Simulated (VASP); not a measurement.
# CdBr (P1) in VASP: single point with PBE

Aim: the single point of CdBr with PBE.

Everything below comes from runs of VASP 6.6.1. Logs are shortened: lines on timing, memory, paths and dates and some standing lists are left out, and cuts for length are marked.

**1. The cell of the first run**

The typed cell holds 4 atoms: a = 3.970 Å, b = 4.039 Å, c = 8.992 Å, α = 86.24°, β = 85.32°, γ = 78.89°.

**2. Single point, PBE**

INCAR

```
SYSTEM = CdBr
PREC = Accurate
ENCUT = 520
EDIFF = 1E-6
ISMEAR = 0
SIGMA = 0.1
LREAL = .False.
LASPH = .True.
NELM = 100
ALGO = Normal
ISIF = 2
LWAVE = .False.
LCHARG = .False.
GGA = PE
NBANDS = 27
```

KPOINTS

```
Automatic mesh
0
Gamma
  4 4 2
  0 0 0
```

POSCAR

```
CdBr
1.0
    3.9697919448      0.0000000000      0.0000000000
    0.7779802344      3.9631485981      0.0000000000
    0.7340330982      0.4561323794      8.9505381738
Cd Br
2 2
Direct
    0.1217790551      0.8681323283      0.4939968851
    0.9562727428      0.9954982531      0.0050671465
    0.6174956735      0.7821880217      0.6860324777
    0.3044525285      0.3541813970      0.3149034906
```

Potentials or basis: VASP PAW PBE potentials, release 64 (Cd, Br).

Run with:

```sh
cat potpaw_PBE.64/Cd/POTCAR potpaw_PBE.64/Br/POTCAR > POTCAR
mpirun -np 1 vasp_std > vasp.out
```

OUTCAR:

```text
SYSTEM = CdBr
   PREC = Accurate
   ENCUT = 520
   EDIFF = 1E-6
   ISMEAR = 0
   LREAL = .False.
   LASPH = .True.
   NELM = 100
   ISIF = 2
   GGA = PE

 ion  position               nearest neighbor table
   1  0.122  0.868  0.494-   3 2.60   4 2.63   4 2.66   3 2.68
   2  0.956  0.995  0.005-
   3  0.617  0.782  0.686-   1 2.60   1 2.68
   4  0.304  0.354  0.315-   1 2.63   1 2.66

  Warning from LATTYP: Got some problem with cell dimensions!
  Tried to take original basis but could not verify dimensions!
  LATTYP: Found a triclinic cell.
 ALAT       =     3.9697919448
 B/A-ratio  =     1.2818392829
 C/A-ratio  =     2.2651471660
 COS(alpha) =     0.0116958114
 COS(beta)  =     0.0816303152
 COS(gamma) =     0.6272431698

  Lattice vectors:

 A1 = (  -3.9697919448,   0.0000000000,   0.0000000000)
 A2 = (  -3.1918117104,   3.9631485981,   0.0000000000)
 A3 = (  -0.7340330982,  -0.4561323794,  -8.9505381738)

Analysis of symmetry for initial positions (statically):
=====================================================================
 Subroutine PRICEL returns:
 Original cell was already a primitive cell.

 Routine SETGRP: Setting up the symmetry group for a
 triclinic supercell.

 Subroutine GETGRP returns: Found  1 space group operations
 (whereof  1 operations were pure point group operations)
 out of a pool of  2 trial point group operations.

The static configuration has the point symmetry C_1 .

Analysis of symmetry for dynamics (positions and initial velocities):
=====================================================================
 Subroutine PRICEL returns:
 Original cell was already a primitive cell.

 Routine SETGRP: Setting up the symmetry group for a
 triclinic supercell.

 Subroutine GETGRP returns: Found  1 space group operations
 (whereof  1 operations were pure point group operations)
 out of a pool of  2 trial point group operations.

The dynamic configuration has the point symmetry C_1 .

 Subroutine INISYM returns: Found  1 space group operations
 (whereof  1 operations are pure point group operations),
 and found     1 'primitive' translations

----------------------------------------------------------------------------------------

                                     Primitive cell

  volume of cell :     140.8177

  direct lattice vectors                    reciprocal lattice vectors
     3.969791945  0.000000000  0.000000000     0.251902370 -0.049449336 -0.018138489
     0.777980234  3.963148598  0.000000000     0.000000000  0.252324629 -0.012858828
     0.734033098  0.456132379  8.950538174     0.000000000  0.000000000  0.111725125

  length of vectors
     3.969791945  4.038786953  8.992162973     0.257350045  0.252652069  0.111725125

  position of ions in fractional coordinates (direct lattice)
     0.121779055  0.868132328  0.493996885
     0.956272743  0.995498253  0.005067146
     0.617495674  0.782188022  0.686032478
     0.304452529  0.354181397  0.314903491

  ion indices of the primitive-cell ions
   primitive index   ion index
                 1           1
                 2           2
                 3           3
                 4           4

----------------------------------------------------------------------------------------

 KPOINTS: Automatic mesh

Automatic generation of k-mesh.
 Grid dimensions read from file:
 generate k-points for:    4    4    2

 Generating k-lattice:

  Cartesian coordinates                     Fractional coordinates (reciprocal lattice)
     0.062975593 -0.012362334 -0.004534622     0.250000000  0.000000000 -0.000000000
     0.000000000  0.063081157 -0.003214707     0.000000000  0.250000000 -0.000000000
     0.000000000  0.000000000  0.055862563     0.000000000  0.000000000  0.500000000

  Length of vectors
     0.064337511  0.063163017  0.055862563

  Shift w.r.t. Gamma in fractional coordinates (k-lattice)
     0.000000000  0.000000000  0.000000000

 Subroutine IBZKPT returns following result:
 ===========================================

 Found     20 irreducible k-points:

 Following reciprocal coordinates:
            Coordinates               Weight
  0.000000  0.000000  0.000000      1.000000
  0.250000 -0.000000 -0.000000      2.000000
  0.500000 -0.000000 -0.000000      1.000000
  0.000000  0.250000 -0.000000      2.000000
  0.250000  0.250000 -0.000000      2.000000
  0.500000  0.250000 -0.000000      2.000000
[... 12 lines left out ...]
  0.250000  0.500000  0.500000      2.000000
  0.500000  0.500000  0.500000      1.000000
   k-points           NKPTS =     20   k-points in BZ     NKDIM =     20   number of bands    NBANDS=     27
   number of dos      NEDOS =    301   number of ions     NIONS =      4
   total plane-waves  NPLWV =  63000
   dimension x,y,z NGX =    30 NGY =   30 NGZ =   70
   dimension x,y,z NGXF=    60 NGYF=   60 NGZF=  140
   ions per type =               2   2
   NGX,Y,Z   is equivalent  to a cutoff of  12.56, 12.35, 12.94 a.u.
   NGXF,Y,Z  is equivalent  to a cutoff of  25.13, 24.70, 25.88 a.u.
 SYSTEM =  CdBr
   PREC   = accura    normal or accurate (medium, high low for compatibility)
   ISTART =      0    job   : 0-new  1-cont  2-samecut
   ICHARG =      2    charge: 1-file 2-atom 10-const
   ISPIN  =      1    spin polarized calculation?
   LNONCOLLINEAR =      F non collinear calculations
   LSORBIT =      F    spin-orbit coupling
   LASPH  =      T    aspherical Exc in radial PAW
   ENCUT  =  520.0 eV  38.22 Ry    6.18 a.u.   7.38  7.51 16.72*2*pi/ulx,y,z
   NELM   =    100;   NELMIN=  2; NELMDL= -5     # of ELM steps
   EDIFF  = 0.1E-05   stopping-criterion for ELM
   LREAL  =      F    real-space projection
   EDIFFG = 0.1E-04   stopping-criterion for IOM
   NSW    =      0    number of steps for IOM
   IBRION =     -1    ionic relax: 0-MD 1-quasi-New 2-CG
   NFREE  =      0    steps in history (QN), initial steepest desc. (CG)
   ISIF   =      2    stress and relaxation
   ISYM   =      2    0-nonsym 1-usesym 2-fastsym
   POTIM  = 0.5000    time-step for ionic-motion
   TEBEG  =    0.0;   TEEND  =   0.0 temperature during run
   PSTRESS=    0.0 pullay stress
   NELECT =      38.0000    total number of electrons
   NUPDOWN=      -1.0000    fix difference up-down
   EMIN   =  10.00;   EMAX   =-10.00  energy-range for DOS
   EFERMI =   0.00;   METHOD = LEGACY
   ISMEAR =     0;   SIGMA  =   0.10  broadening in eV -4-tet -1-fermi 0-gaus
   EFERMI_NEDOS =   21; number of points for ismear=-14 and -15
   IALGO  =     38    algorithm
   IMIX   =      4    mixing-type and parameters
     AMIX     =   0.40;   BMIX     =  1.00
     AMIX_MAG =   1.60;   BMIX_MAG =  1.00
  volume/ion in A,a.u.               =      35.20       237.57
  Fermi-wavevector in a.u.,A,eV,Ry     =   1.057914  1.999167 15.227390  1.119182
  Thomas-Fermi vector in A             =   2.193204
   LORBIT       =      0    0 simple, 1 ext, 2 COOP (PROOUT), +10 PAW based schemes
   GGA     = PE    functional components
   LHFCALC =     F    Hartree Fock is set to
   AEXX    =    0.0000 exact exchange contribution
   IVDW    =     0    specifies the selected vdW correction
   LEPSILON=     F    determine dielectric tensor
   LRPA    =     F    only Hartree local field effects (RPA)
 non-spin polarized calculation
 Gauss-broadening in eV      SIGMA  =   0.10
  energy-cutoff  :      520.00
  volume of cell :      140.82
 maximum number of plane-waves:      3819
 NGX is ok and might be reduce to    30
   NGX = 15   NGY = 15   NGZ = 33

 number of electron      38.0000004 magnetization

 Free energy of the ion-electron system (eV)
  ---------------------------------------------------
  ext. energy  EPLUGINS =         0.00000000
  ---------------------------------------------------
  free energy    TOTEN  =        -6.55473535 eV

  energy without entropy =       -6.55027947  energy(sigma->0) =       -6.55250741

 E-fermi :   0.9070     XC(G=0):  -7.9887

 val. band max:        0.8990380563   @ k =   0.0000   0.0000   0.5000
 cond. band min:       1.6102717563   @ k =   0.5000  -0.0000   0.5000
 fundamental gap:      0.7112337001
 Fermi energy:         0.9069923534

 k-point     1 :       0.0000    0.0000    0.0000
  band No.  band energies     occupation
      1     -15.3052      2.00000
      2     -15.0759      2.00000
      3      -8.7898      2.00000
      4      -8.6775      2.00000
      5      -8.6753      2.00000
      6      -8.5950      2.00000
[... 19 lines left out ...]
     26       7.5555      0.00000
     27       7.8269      0.00000

 k-point     2 :       0.2500   -0.0000   -0.0000
  band No.  band energies     occupation
      1     -15.2047      2.00000
      2     -15.0364      2.00000
      3      -8.7784      2.00000
      4      -8.6913      2.00000
      5      -8.5671      2.00000
      6      -8.5132      2.00000
[... 19 lines left out ...]
     26       7.3391      0.00000
     27       8.2513      0.00000

 k-point     3 :       0.5000   -0.0000   -0.0000
  band No.  band energies     occupation
      1     -15.0863      2.00000
      2     -15.0099      2.00000
      3      -8.7515      2.00000
      4      -8.6870      2.00000
      5      -8.5010      2.00000
      6      -8.4767      2.00000
[... 19 lines left out ...]
     26       7.5996      0.00000
     27       8.1763      0.00000

 k-point     4 :       0.0000    0.2500   -0.0000
  band No.  band energies     occupation
      1     -15.2128      2.00000
      2     -15.0478      2.00000
      3      -8.7835      2.00000
      4      -8.6804      2.00000
      5      -8.5742      2.00000
      6      -8.5131      2.00000
[... 19 lines left out ...]
     26       7.5699      0.00000
     27       8.0626      0.00000

 k-point     5 :       0.2500    0.2500   -0.0000
  band No.  band energies     occupation
      1     -15.1346      2.00000
      2     -15.0069      2.00000
      3      -8.7614      2.00000
      4      -8.6150      2.00000
      5      -8.5321      2.00000
      6      -8.5187      2.00000
[... 19 lines left out ...]
     26       6.9016      0.00000
     27       7.7204      0.00000

 k-point     6 :       0.5000    0.2500   -0.0000
  band No.  band energies     occupation
      1     -15.0306      2.00000
      2     -14.9655      2.00000
      3      -8.6874      2.00000
      4      -8.6061      2.00000
      5      -8.5508      2.00000
      6      -8.4643      2.00000
[... 324 lines left out ...]
      1     -15.1176      2.00000
      2     -15.0015      2.00000
      3      -8.7304      2.00000
      4      -8.6410      2.00000
      5      -8.5266      2.00000
      6      -8.5071      2.00000
[... 19 lines left out ...]
     26       7.1367      0.00000
     27       8.4398      0.00000

 k-point    18 :       0.0000    0.5000    0.5000
  band No.  band energies     occupation
      1     -15.0940      2.00000
      2     -15.0426      2.00000
      3      -8.7677      2.00000
      4      -8.6669      2.00000
      5      -8.4997      2.00000
      6      -8.4717      2.00000
[... 19 lines left out ...]
     26       7.4447      0.00000
     27       8.2619      0.00000

 k-point    19 :       0.2500    0.5000    0.5000
  band No.  band energies     occupation
      1     -15.0335      2.00000
      2     -14.9833      2.00000
      3      -8.7065      2.00000
      4      -8.5762      2.00000
      5      -8.5508      2.00000
      6      -8.4628      2.00000
[... 19 lines left out ...]
     26       7.3747      0.00000
     27       7.8397      0.00000

 k-point    20 :       0.5000    0.5000    0.5000
  band No.  band energies     occupation
      1     -14.9736      2.00000
      2     -14.9202      2.00000
      3      -8.6105      2.00000
      4      -8.5509      2.00000
      5      -8.5324      2.00000
      6      -8.4601      2.00000
[... 19 lines left out ...]
     26       6.5019      0.00000
     27       7.3277      0.00000

------------------------ aborting loop because EDIFF is reached ----------------------------------------

  FORCE on cell =-STRESS in cart. coord.  units (eV):
  Direction    XX          YY          ZZ          XY          YZ          ZX
  --------------------------------------------------------------------------------------
  -------------------------------------------------------------------------------------
  Total        1.3386076      0.9600971      1.5845195      0.2047842      0.2477135      0.3881019
  in kB       15.2302351     10.9236683     18.0281394      2.3299665      2.8184024      4.4156948
  external PRESSURE =      14.7273476 kB  Pullay stress =       0.0000000 kB

 VOLUME and BASIS-vectors are now :
 -----------------------------------------------------------------------------
  energy-cutoff  :      520.00
  volume of cell :      140.82
      direct lattice vectors                 reciprocal lattice vectors
     3.969791945  0.000000000  0.000000000     0.251902370 -0.049449336 -0.018138489
     0.777980234  3.963148598  0.000000000     0.000000000  0.252324629 -0.012858828
     0.734033098  0.456132379  8.950538174     0.000000000  0.000000000  0.111725125

 POSITION                                       TOTAL-FORCE (eV/Angst)
 -----------------------------------------------------------------------------------
      1.52144      3.66587      4.42154         0.039753     -0.002732     -0.021029
      4.57440      3.94762      0.04535         0.020930      0.003424      0.010006
      3.56343      3.41285      6.14036        -0.022808     -0.013575      0.061619
      1.71531      1.54731      2.81856        -0.037875      0.012882     -0.050596
 -----------------------------------------------------------------------------------
    total drift:                                0.000358      0.000923      0.000003

  FREE ENERGIE OF THE ION-ELECTRON SYSTEM (eV)
  ---------------------------------------------------
  free  energy   TOTEN  =        -6.5547353529 eV

  energy  without entropy=       -6.5502794695  energy(sigma->0) =       -6.55250741
```

Wall time 84 s (1 thread of Intel Xeon Platinum 8375C at 2.90GHz (Ice Lake), shared host); peak memory 0.26 GiB.

What came out:

| Quantity | Value |
| --- | --- |
| Free energy | -6.5547 eV |
| Pressure | 1.5 GPa |
| Largest force | 0.067 eV/Å |

Forces in eV/Å, atoms in the order of the input:
```
Cd   0.040 -0.003 -0.021
Cd   0.021  0.003  0.010
Br  -0.023 -0.014  0.062
Br  -0.038  0.013 -0.051
```

Levels at points of the mesh, in eV from the Fermi level:
```
           k point  band 15  band 16  band 17  band 18  band 19  band 20  band 21  band 22  band 23  band 24
(0.00, 0.00, 0.00)    -3.55    -3.32    -2.94    -2.81    -2.50     1.06     2.03     4.51     4.81     5.96
(0.50, 0.00, 0.00)    -4.22    -3.60    -3.28    -2.79    -0.90     1.00     1.76     3.25     4.77     5.12
(0.00, 0.50, 0.00)    -4.15    -3.74    -3.19    -2.83    -0.84     1.06     1.74     3.09     4.69     5.16
(0.50, 0.50, 0.00)    -4.24    -4.12    -3.70    -3.54    -0.08     1.20     2.06     3.07     3.30     3.91
(0.00, 0.00, 0.50)    -3.65    -3.29    -2.91    -2.81    -1.60    -0.01     2.74     4.18     4.85     5.48
(0.50, 0.00, 0.50)    -4.12    -3.59    -3.25    -2.79    -1.05     0.70     2.35     3.61     3.93     5.17
(0.00, 0.50, 0.50)    -4.05    -3.63    -3.16    -2.84    -1.23     0.93     2.21     3.88     3.96     4.83
(0.50, 0.50, 0.50)    -4.21    -4.07    -3.72    -3.58    -0.02     1.24     2.32     3.00     3.17     3.59
```

Caveat: the k points lie up to 0.40 Å⁻¹ apart.
